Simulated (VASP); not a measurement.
Write the native input for VASP 6.6.1 that does the following.

- Task: single point
- Functional: PBE
- Potentials or basis: VASP PAW PBE potentials, release 64 (Cu, Cl)
- Cutoff: 600 eV
- k mesh: 3 × 3 × 3
- Occupations: gaussian, width 0.01 eV
- Spin: no spin polarisation
- Dipole correction: no
- Further INCAR settings: ALGO = Normal; EDIFF = 1e-06; NBANDS = 16

The structure of CuCl lies in POSCAR:

```
CuCl
1.0
    0.0000000000      2.7325623600      2.7325623600
    2.7325623600      0.0000000000      2.7325623600
    2.7325623600      2.7325623600      0.0000000000
Cu Cl
1 1
Direct
    0.0000000000      0.0000000000      0.0000000000
    0.2500000000      0.2500000000      0.2500000000
```

The input as run:

INCAR

```
PREC = Accurate
ENCUT = 600
EDIFF = 1E-6
ISMEAR = 0
SIGMA = 0.01
LREAL = False
LASPH = True
NELM = 120
ALGO = Normal
ISIF = 2
LWAVE = False
LCHARG = False
GGA = PE
NBANDS = 16
GGA_COMPAT = False
```

KPOINTS

```
Automatic mesh
0
Gamma
  3 3 3
```

Potentials or basis: VASP PAW PBE potentials, release 64 (Cu, Cl).

Run with:

```bash
$ cat potpaw_PBE.64/Cu/POTCAR potpaw_PBE.64/Cl/POTCAR > POTCAR
$ mpirun -np 1 vasp_std > vasp.out
```

It gave:

The pressure is -0.3 GPa. The band gap on the k mesh is 0.48 eV, direct.

Caveat: the k points lie up to 0.66 Å⁻¹ apart.

It took 4.5 s on 1 thread of Intel Xeon 6975P-C, on a shared host, peak memory 0.17 GiB.
